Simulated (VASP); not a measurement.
# Zn in VASP: further runs

Runs on Zn. Level: PBE. Tasks: single point.

Everything below comes from runs of VASP 6.6.1. Logs are shortened: lines on timing, memory, paths and dates and some standing lists are left out, and cuts for length are marked.

### Step 1. The cell of the first run

The cell holds a slab with vacuum, 1 atom: a = 2.555 Å, b = 2.555 Å, c = 23.800 Å, α = 90.00°, β = 90.00°, γ = 120.00°.

### Step 2. Single point, PBE

INCAR

```
SYSTEM = Zn
PREC     = Accurate       ! precision mode
ENCUT    = 400            ! plane-wave cutoff, eV
EDIFF    = 1E-6           ! SCF threshold, eV
ISMEAR   = -1             ! smearing method
SIGMA    = 0.03           ! smearing width, eV
LREAL    = .FALSE.        ! projectors in reciprocal space
LASPH    = .TRUE.         ! aspherical terms in the spheres
NELM     = 120            ! most SCF steps
ALGO     = Normal         ! electronic algorithm
ISIF     = 2              ! what is computed and relaxed
LWAVE    = .FALSE.        ! write WAVECAR
LCHARG   = .TRUE.         ! write CHGCAR
LDIPOL   = .TRUE.       
IDIPOL   = 3            
DIPOL    = 0.5 0.5 0.462
GGA      = PE             ! functional
LELF     = .TRUE.         ! ELF
LVHAR    = .TRUE.       
LVACPOTAV= .TRUE.       
NBANDS   = 12             ! bands
GGA_COMPAT= .FALSE.      
NELMDL   = -8
```

KPOINTS

```
Automatic mesh
0
G
  15 15 1
  0 0 0
```

POSCAR

```
Zn
1.0
    2.5548326684      0.0000000000      0.0000000000
   -1.2774163342      2.2125499932      0.0000000000
    0.0000000000      0.0000000000     23.8000000000
Zn
1
Direct
    0.0000000000      0.0000000000      0.4621848739
```

Potentials or basis: VASP PAW PBE potentials, release 64 (Zn).

Started as:

```
cat potpaw_PBE.64/Zn/POTCAR > POTCAR
mpirun -np 1 vasp_std > vasp.out
```

OUTCAR:

```text
SYSTEM = Zn
   PREC = Accurate
   ENCUT = 400
   EDIFF = 1E-6
   ISMEAR = -1
   LREAL = .FALSE.
   LASPH = .TRUE.
   NELM = 120
   ISIF = 2
   GGA = PE
   NELMDL = -8

 ion  position               nearest neighbor table
   1  0.000  0.000  0.462-

  LATTYP: Found a hexagonal cell.
 ALAT       =     2.5548326684
 C/A-ratio  =     9.3156785939

  Lattice vectors:

 A1 = (   2.5548326684,   0.0000000000,   0.0000000000)
 A2 = (  -1.2774163342,   2.2125499932,   0.0000000000)
 A3 = (   0.0000000000,   0.0000000000,  23.8000000000)

Analysis of symmetry for initial positions (statically):
=====================================================================
 Subroutine PRICEL returns:
 Original cell was already a primitive cell.

 Routine SETGRP: Setting up the symmetry group for a
 hexagonal supercell.

 Subroutine GETGRP returns: Found 24 space group operations
 (whereof 12 operations were pure point group operations)
 out of a pool of 24 trial point group operations.

The static configuration has the point symmetry C_6v.
 The point group associated with its full space group is D_6h.

Analysis of symmetry for dynamics (positions and initial velocities):
=====================================================================
 Subroutine PRICEL returns:
 Original cell was already a primitive cell.

 Routine SETGRP: Setting up the symmetry group for a
 hexagonal supercell.

 Subroutine GETGRP returns: Found 24 space group operations
 (whereof 12 operations were pure point group operations)
 out of a pool of 24 trial point group operations.

The dynamic configuration has the point symmetry C_6v.
 The point group associated with its full space group is D_6h.

 Subroutine INISYM returns: Found 24 space group operations
 (whereof 12 operations are pure point group operations),
 and found     1 'primitive' translations

----------------------------------------------------------------------------------------

                                     Primitive cell

  volume of cell :     134.5341

  direct lattice vectors                    reciprocal lattice vectors
     2.554832668  0.000000000  0.000000000     0.391415067  0.225983594  0.000000000
    -1.277416334  2.212549993  0.000000000     0.000000000  0.451967189  0.000000000
     0.000000000  0.000000000 23.800000000     0.000000000  0.000000000  0.042016807

  length of vectors
[... 91 lines left out ...]
   NELECT =      12.0000    total number of electrons
   NUPDOWN=      -1.0000    fix difference up-down
   EMIN   =  10.00;   EMAX   =-10.00  energy-range for DOS
   EFERMI =   0.00;   METHOD = LEGACY
   ISMEAR =    -1;   SIGMA  =   0.03  broadening in eV -4-tet -1-fermi 0-gaus
   EFERMI_NEDOS =   21; number of points for ismear=-14 and -15
   IALGO  =     38    algorithm
   IMIX   =      4    mixing-type and parameters
     AMIX     =   0.40;   BMIX     =  1.00
     AMIX_MAG =   1.60;   BMIX_MAG =  1.00
  volume/ion in A,a.u.               =     134.53       907.88
  Fermi-wavevector in a.u.,A,eV,Ry     =   0.731461  1.382261  7.279592  0.535035
  Thomas-Fermi vector in A             =   1.823683
   LORBIT       =      0    0 simple, 1 ext, 2 COOP (PROOUT), +10 PAW based schemes
   GGA     = PE    functional components
   LHFCALC =     F    Hartree Fock is set to
   AEXX    =    0.0000 exact exchange contribution
   IVDW    =     0    specifies the selected vdW correction
   LEPSILON=     F    determine dielectric tensor
   LRPA    =     F    only Hartree local field effects (RPA)
 non-spin polarized calculation
  energy-cutoff  :      400.00
  volume of cell :      134.53
 maximum number of plane-waves:      2472
 NGX is ok and might be reduce to    18
   NGX =  9   NGY =  9   NGZ = 77

 dipolmoment           0.000000      0.000000     -0.000043 electrons x Angstroem

 number of electron      11.9999990 magnetization

 dipolmoment           0.000000      0.000000      0.000001 electrons x Angstroem

 Free energy of the ion-electron system (eV)
  ---------------------------------------------------
  ext. energy  EPLUGINS =         0.00000000
  ---------------------------------------------------
  free energy    TOTEN  =        -0.81998901 eV

  energy without entropy =       -0.81907103  energy(sigma->0) =       -0.81953002

 E-fermi :  -3.1739     XC(G=0):  -1.9947

 val. band max:       -3.5823850249   @ k =   0.1333   0.0000   0.0000
 cond. band min:      -3.1019979072   @ k =   0.1333   0.0667   0.0000
 fundamental gap:      0.4803871177
 Fermi energy:        -3.1739349059

 k-point     1 :       0.0000    0.0000    0.0000
  band No.  band energies     occupation
      1     -12.0050      2.00000
      2     -10.5215      2.00000
      3     -10.5215      2.00000
      4      -9.9834      2.00000
      5      -9.9834      2.00000
      6      -9.9147      2.00000
      7      -4.2516      2.00000
      8       0.0149      0.00000
      9       0.6592      0.00000
     10       0.8834      0.00000
     11       1.6410      0.00000
     12       1.8869      0.00000
[... 331 lines left out ...]
 k-point    24 :       0.4000    0.2000    0.0000
  band No.  band energies     occupation
      1     -10.9562      2.00000
      2     -10.6957      2.00000
      3     -10.3180      2.00000
      4     -10.1220      2.00000
      5     -10.0635      2.00000
      6      -2.3965      0.00000
      7      -0.9256      0.00000
      8       3.9331      0.00000
      9       4.6690      0.00000
     10       5.9421      0.00000
     11       8.4037      0.00000
     12       8.6653      0.00000

 [... further k-points ...]

------------------------ aborting loop because EDIFF is reached ----------------------------------------

  FORCE on cell =-STRESS in cart. coord.  units (eV):
  Direction    XX          YY          ZZ          XY          YZ          ZX
  --------------------------------------------------------------------------------------
  -------------------------------------------------------------------------------------
  Total       -0.0009418     -0.0009418     -0.0575199      0.0000000      0.0000000      0.0000000
  in kB       -0.0112161     -0.0112161     -0.6850083      0.0000000      0.0000000      0.0000000
  external PRESSURE =      -0.2358135 kB  Pullay stress =       0.0000000 kB

 VOLUME and BASIS-vectors are now :
 -----------------------------------------------------------------------------
  energy-cutoff  :      400.00
  volume of cell :      134.53
      direct lattice vectors                 reciprocal lattice vectors
     2.554832668  0.000000000  0.000000000     0.391415067  0.225983594  0.000000000
    -1.277416334  2.212549993  0.000000000     0.000000000  0.451967189  0.000000000
     0.000000000  0.000000000 23.800000000     0.000000000  0.000000000  0.042016807

 POSITION                                       TOTAL-FORCE (eV/Angst)
 -----------------------------------------------------------------------------------
      0.00000      0.00000     11.00000         0.000000     -0.000000      0.000000
 -----------------------------------------------------------------------------------
    total drift:                               -0.000000     -0.000000     -0.000237

  FREE ENERGIE OF THE ION-ELECTRON SYSTEM (eV)
  ---------------------------------------------------
  free  energy   TOTEN  =        -0.8199890141 eV

  energy  without entropy=       -0.8190710297  energy(sigma->0) =       -0.81953002

 vacuum level on the upper side and lower side of the slab         0.796         0.796
```

OSZICAR:

```text
N       E                     dE             d eps       ncg     rms          rms(c)
DAV:   1     0.416934833512E+02    0.41693E+02   -0.44115E+03   648   0.640E+02
DAV:   2     0.481921523987E+00   -0.41212E+02   -0.39609E+02   800   0.166E+02
DAV:   3    -0.906148645674E+00   -0.13881E+01   -0.13870E+01   788   0.348E+01
[... 13 lines left out ...]
DAV:  17    -0.819956178047E+00   -0.27934E-04   -0.25872E-06   732   0.148E-02    0.169E-03
DAV:  18    -0.819979887542E+00   -0.23709E-04   -0.15379E-06   716   0.463E-03    0.553E-04
DAV:  19    -0.819985609292E+00   -0.57217E-05   -0.20065E-07   716   0.457E-03    0.584E-04
DAV:  20    -0.819988190039E+00   -0.25807E-05   -0.96609E-08   712   0.282E-03    0.993E-05
DAV:  21    -0.819989014125E+00   -0.82409E-06   -0.20347E-08   608   0.501E-04
   1 F= -.81998901E+00 E0= -.81953002E+00  d E =-.917984E-03
```

stdout:

```text
POSCAR found type information on POSCAR Zn
 POSCAR found :  1 types and       1 ions
 scaLAPACK will be used
 LDA part: xc-table for (Slater+PW92), standard interpolation
 POSCAR, INCAR and KPOINTS ok, starting setup
 FFT: planning ... GRIDC
 FFT: planning ... GRID_SOFT
 FFT: planning ... GRID
 WAVECAR not read
 entering main loop
 -----------------------------------------------------------------------------
|                                                                             |
|           W    W    AA    RRRRR   N    N  II  N    N   GGGG   !!!           |
|           W    W   A  A   R    R  NN   N  II  NN   N  G    G  !!!           |
|           W    W  A    A  R    R  N N  N  II  N N  N  G       !!!           |
|           W WW W  AAAAAA  RRRRR   N  N N  II  N  N N  G  GGG   !            |
|           WW  WW  A    A  R   R   N   NN  II  N   NN  G    G                |
|           W    W  A    A  R    R  N    N  II  N    N   GGGG   !!!           |
|                                                                             |
|     Did not find any points to average over, which means that no vacuum     |
|     field-free region was found. Please increase the size of  your cell     |
|     in the dimension of the dipole correction to obtain accurate            |
|     workfunction values.                                                    |
|                                                                             |
 -----------------------------------------------------------------------------
```

Run time: 56 s. Hardware: 1 thread of Intel Xeon (Emerald Rapids), shared host; peak memory 0.22 GiB.

What came out:

```yaml
Free_energy: -0.8200 eV
Band_gap_on_the_k_mesh: zero (bands 6 and 7 overlap by 4.00 eV)
```

Levels at points of the mesh, in eV from the Fermi level:
| k point | band 3 | band 4 | band 5 | band 6 | band 7 | band 8 | band 9 | band 10 |
| --- | --- | --- | --- | --- | --- | --- | --- | --- |
| (0.00, 0.00, 0.00) | -7.35 | -6.81 | -6.81 | -6.74 | -1.08 | 3.19 | 3.83 | 4.06 |

### Step 3. Single point, PBE (plane stretched by 1.03)

INCAR

```
SYSTEM = Zn
PREC = Accurate
ENCUT = 400
EDIFF = 1E-6
ISMEAR = -1
SIGMA = 0.03
LREAL = .False.
LASPH = .True.
NELM = 120
ALGO = Normal
ISIF = 2
LWAVE = .False.
LCHARG = .False.
LDIPOL = .True.
IDIPOL = 3
DIPOL = 0.5 0.5 0.500
GGA = PE
NBANDS = 12
GGA_COMPAT = .False.
NELMDL = -8
```

KPOINTS

```
Automatic mesh
0
Gamma
  15 15 1
  0 0 0
```

POSCAR

```
Zn
1.0
    2.6314776484      0.0000000000      0.0000000000
   -1.3157388242      2.2789264930      0.0000000000
    0.0000000000      0.0000000000     16.0000000000
Zn
1
Direct
    0.0000000000      0.0000000000      0.5000000000
```

Potentials or basis: VASP PAW PBE potentials, release 64 (Zn).

Started as:

```
cat potpaw_PBE.64/Zn/POTCAR > POTCAR
mpirun -np 1 vasp_std > vasp.out
```

Wall time 46 s (1 thread of Intel Xeon 8481C, shared host); peak memory 0.18 GiB.

It converged, with:

- Free energy: -0.7997 eV
- Band gap on the k mesh: zero (bands 6 and 7 overlap by 3.54 eV)

Levels at points of the mesh, in eV from the Fermi level:
```tsv
k point	band 2	band 3	band 4	band 5	band 6	band 7	band 8	band 9	band 10	band 11
(0.00, 0.00, 0.00)	-7.40	-7.40	-6.94	-6.94	-6.73	-0.99	3.09	3.96	4.34	6.48
```

Caveat: the cell differs from its parent crystal (plane stretched by 1.03).

### Step 4. Single point, PBE

This run uses another cell than the first one.

INCAR

```
ALGO = Normal
DIPOL = 0.5 0.5 0.500
EDIFF = 1E-6
EFIELD = -0.2
ENCUT = 400
GGA = PE
GGA_COMPAT = F
IDIPOL = 3
ISIF = 2
ISMEAR = -1
LASPH = T
LCHARG = F
LDIPOL = T
LREAL = F
LWAVE = F
NBANDS = 12
NELM = 120
NELMDL = -8
PREC = Accurate
SIGMA = 0.03
```

KPOINTS

```
k-points
0
Gamma
  15 15 1
```

POSCAR

```
Zn
1.0
    2.5548326684      0.0000000000      0.0000000000
   -1.2774163342      2.2125499932      0.0000000000
    0.0000000000      0.0000000000     16.0000000000
Zn
1
Direct
    0.0000000000      0.0000000000      0.5000000000
```

Potentials or basis: VASP PAW PBE potentials, release 64 (Zn).

Started as:

```
cat potpaw_PBE.64/Zn/POTCAR > POTCAR
mpirun -np 1 vasp_std > vasp.out
```

OUTCAR:

```text
EDIFF = 1E-6
   ENCUT = 400
   GGA = PE
   ISIF = 2
   ISMEAR = -1
   LASPH = T
   LREAL = F
   NELM = 120
   NELMDL = -8
   PREC = Accurate

 ion  position               nearest neighbor table
   1  0.000  0.000  0.500-

  LATTYP: Found a hexagonal cell.
 ALAT       =     2.5548326684
 C/A-ratio  =     6.2626410715

  Lattice vectors:

 A1 = (   2.5548326684,   0.0000000000,   0.0000000000)
 A2 = (  -1.2774163342,   2.2125499932,   0.0000000000)
 A3 = (   0.0000000000,   0.0000000000,  16.0000000000)

Analysis of symmetry for initial positions (statically):
=====================================================================
 Subroutine PRICEL returns:
 Original cell was already a primitive cell.

 Routine SETGRP: Setting up the symmetry group for a
 hexagonal supercell.

 Subroutine GETGRP returns: Found 24 space group operations
 (whereof 24 operations were pure point group operations)
 out of a pool of 24 trial point group operations.

The static configuration has the point symmetry D_6h.

[... 174 lines left out ...]
      5      -9.6000      2.00000
      6      -9.5313      2.00000
      7      -3.8694      2.00000
      8       0.1355      0.00000
      9       1.1931      0.00000
     10       1.6849      0.00000
     11       3.9117      0.00000
     12       4.0769      0.00000
[... 331 lines left out ...]
 k-point    24 :       0.4000    0.2000    0.0000
  band No.  band energies     occupation
      1     -10.5730      2.00000
      2     -10.3124      2.00000
      3      -9.9347      2.00000
      4      -9.7386      2.00000
      5      -9.6802      2.00000
      6      -2.0132      0.00000
      7      -0.5422      0.00000
      8       4.3157      0.00000
      9       5.0526      0.00000
     10       6.3178      0.00000
     11       8.6400      0.00000
     12       8.7574      0.00000

 [... further k-points ...]

------------------------ aborting loop because EDIFF is reached ----------------------------------------

 vacuum level on the upper side and lower side of the slab       (xc-potential included)         1.198        -1.304

  FORCE on cell =-STRESS in cart. coord.  units (eV):
  Direction    XX          YY          ZZ          XY          YZ          ZX
  --------------------------------------------------------------------------------------
  -------------------------------------------------------------------------------------
  Total        0.0009946      0.0009946     -0.0623162      0.0000000      0.0000000      0.0000000
  in kB        0.0176183      0.0176183     -1.1039163      0.0000000      0.0000000      0.0000000
  external PRESSURE =      -0.3562265 kB  Pullay stress =       0.0000000 kB

 VOLUME and BASIS-vectors are now :
 -----------------------------------------------------------------------------
  energy-cutoff  :      400.00
  volume of cell :       90.44
      direct lattice vectors                 reciprocal lattice vectors
     2.554832668  0.000000000  0.000000000     0.391415067  0.225983594  0.000000000
    -1.277416334  2.212549993  0.000000000     0.000000000  0.451967189  0.000000000
     0.000000000  0.000000000 16.000000000     0.000000000  0.000000000  0.062500000

 POSITION                                       TOTAL-FORCE (eV/Angst)
 -----------------------------------------------------------------------------------
      0.00000      0.00000      8.00000         0.000000     -0.000000      0.000000
 -----------------------------------------------------------------------------------
    total drift:                               -0.000000     -0.000000      0.000000

  FREE ENERGIE OF THE ION-ELECTRON SYSTEM (eV)
  ---------------------------------------------------
  free  energy   TOTEN  =        -0.8220937239 eV

  energy  without entropy=       -0.8211757379  energy(sigma->0) =       -0.82163473

 vacuum level on the upper side and lower side of the slab         2.370        -0.099
```

Wall time 32 s (1 thread of Intel Xeon 8481C, shared host); peak memory 0.18 GiB.

What came out:

| Item | Value |
| --- | --- |
| Free energy | -0.8221 eV |
| Band gap on the k mesh | zero (bands 6 and 7 overlap by 4.00 eV) |

### Step 5. The runs side by side

| cell | electric field (eV/Å) | gap on the mesh (eV) |
| --- | --- | --- |
| a = 2.555, b = 2.555, c = 23.800 Å, angles 90.0, 90.0, 120.0°, 1 atom | - | none |
| a = 2.631, b = 2.631, c = 16.000 Å, angles 90.0, 90.0, 120.0°, 1 atom | - | none |
| a = 2.555, b = 2.555, c = 16.000 Å, angles 90.0, 90.0, 120.0°, 1 atom | -0.2 eV/Å | none |

Alike in all rows: task single point; level PBE; potentials or basis VASP PAW PBE potentials, release 64 (Zn); no spin polarisation; k mesh 15 × 15 × 1; cutoff (eV) 400; smearing fermi-dirac 0.03 eV.

Total energies depend on the potentials used, so only differences within one code and one set of settings carry meaning.

The gap in the log of VASP goes by the Fermi energy; the results here count the filled bands.